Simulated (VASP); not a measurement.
Here is a VASP 6.6.1 calculation.

INCAR

```
SYSTEM = CrCuO2
PREC = Accurate
ENCUT = 600
EDIFF = 1E-6
ISMEAR = -1
SIGMA = 0.02
LREAL = .FALSE.
LASPH = .TRUE.
NELM = 200
ALGO = Normal
ISIF = 2
LWAVE = .FALSE.
LCHARG = .FALSE.
ISPIN = 2
MAGMOM = 0 -0.06 -0.06 2.77
LORBIT = 11
LMAXMIX = 4
LDAU = .TRUE.
LDAUTYPE = 2
LDAUL = 2 -1 2
LDAUU = 6.7 0 5.8
LDAUJ = 0 0 0
LDAUPRINT = 1
GGA = PE
ISYM = 0
NBANDS = 30
GGA_COMPAT = .FALSE.
```

Contents of KPOINTS:

```
regular mesh
0
G
  8 8 8
  0 0 0
```

Contents of POSCAR:

```
CrCuO2
1.0
    1.4867000100      0.8583466500      5.7000000000
   -1.4867000100      0.8583466500      5.7000000000
    0.0000000000     -1.7166933100      5.7000000000
Cu O Cr
1 2 1
Direct
    0.0000000000      0.0000000000      0.0000000000
    0.1079200000      0.1079200000      0.1079200000
    0.8920800000      0.8920800000      0.8920800000
    0.5000000000      0.5000000000      0.5000000000
```

Potentials or basis: VASP PAW PBE potentials, release 64 (Cu, O, Cr_pv).

The run is started by

```console
$ cat potpaw_PBE.64/Cu/POTCAR potpaw_PBE.64/O/POTCAR potpaw_PBE.64/Cr_pv/POTCAR > POTCAR
$ mpirun -np 1 vasp_std > vasp.out
```

(1) What does it give for the pressure?

(2) Estimate the net moment.

(3) What does it give for the largest force?

(4) Predict the band gap on the k mesh.

## Answers

(1) 10.8 GPa.

(2) 3.00 μB per cell.

(3) 0.746 eV/Å.

(4) 2.55 eV (least direct gap 3.10 eV).

Caveat: the stress differs along the axes, from 7 to 13 GPa; an empty level that is flat over the whole mesh can mark a ghost state of the potentials, or a narrow d or f band.

A run of the PBE+U single point behind this (4 atoms in its input) needed 18 min of wall time on one MPI rank of Intel Xeon 6975P-C (Granite Rapids). The machine was shared, so the time is rough.
